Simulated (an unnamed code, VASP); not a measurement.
Two plane-wave programs on BaO

Contents of INCAR:

```
SYSTEM = BaO
PREC = Accurate ; ENCUT = 600
EDIFF = 1E-6 ; ISMEAR = 0
SIGMA = 0.01 ; LREAL = .FALSE.
LASPH = .TRUE. ; NELM = 120
ALGO = Normal ; ISIF = 2
LWAVE = .FALSE. ; LCHARG = .FALSE.
GGA = PS ; NBANDS = 15
GGA_COMPAT = .FALSE.
```

Contents of KPOINTS:

```
regular mesh
0
G
  8 8 8
  0 0 0
```

Contents of POSCAR:

```
BaO
1.0
    0.0000000000      2.7451861549      2.7451861549
    2.7451861549      0.0000000000      2.7451861549
    2.7451861549      2.7451861549      0.0000000000
Ba O
1 1
Direct
   -0.0018213701     -0.0018213701     -0.0018213701
    0.5000000000      0.5000000000      0.5000000000
```

Input for the unnamed code:

```yaml
crystal:
  lattice:
    - [0.0, 2.74518615492, 2.74518615492]
    - [2.74518615492, 0.0, 2.74518615492]
    - [2.74518615492, 2.74518615492, 0.0]
  atoms:
    - { symbol: Ba, position: [-0.001821370107, -0.001821370107, -0.001821370107] }
    - { symbol: O, position: [0.5, 0.5, 0.5] }
kpoints:
  mp_grid: { grid: [8, 8, 8] }
scf:
  occupations: { method: fixed }
  convergence: { dr2_threshold: 1.0e-10 }
hamiltonian:
  xc: pbesol
  pseudopotentials: { kind: paw }
output:
  forces: true
  stress: true
  eigenstates:
    kpoints:
      - [0.0, 0.0, 0.0]
      - [0.0, -0.5, -0.5]
      - [-0.5, 0.0, -0.5]
      - [-0.5, -0.5, 0.0]
      - [-0.5, 0.0, 0.0]
      - [0.0, -0.5, 0.0]
      - [0.0, 0.0, -0.5]
      - [-0.5, -0.5, -0.5]
  eigenvalues: true
```

Change from the starting cell: atom 1 moved by [-0.01, -0.01, -0.01] A, PAW files.

Alike in both runs: task single point; functional PBEsol; k mesh 8 × 8 × 8; no spin polarisation.

|  | VASP | unnamed code |
| --- | --- | --- |
| version | VASP 6.6.1 | unnamed code |
| potentials or method | VASP PAW PBE potentials, release 64 (Ba_sv, O) | PAW with the unnamed code's default frozen-core files, scalar-relativistic |
| plane-wave cutoff (eV) | 600 | 420 |
| occupations | gaussian, width 0.01 eV | fixed |
| valence electrons in the cell | 16 | 16 |

|  | VASP | unnamed code | unnamed code less VASP |
| --- | --- | --- | --- |
| gap on the k mesh at the Fermi level (eV) | 1.77 | 1.84 | +0.069 |
| pressure (GPa) | 1.8 | 0.0 | -1.84 |
| rms of the force components (eV/Å) | 0.007 | 0.003 | -0.0038 |

VASP's potentials were made for PBE, not for PBEsol. Atom by atom the forces differ by 0.004 eV/Å (rms over components).

Neither program's run includes spin-orbit coupling.

How long it took:

|  | unnamed code | VASP |
| --- | --- | --- |
| wall time | 5.3 s | not given |
| run on | 1 thread | 1 core |
| processor | Arm Neoverse V2 | Intel Xeon 6975P-C |
| launch command | `dft run input.yaml --threads 1 --pin off --max-ram 3072MiB --backend cpu --events-out ev --progress --plain --runs-dir out` | `mpirun -np 1 vasp_std > vasp.out` |

Each run was timed once on a host shared with other jobs, which can slow it. A run may also have computed things that aren't shown. The unnamed code was a development build.
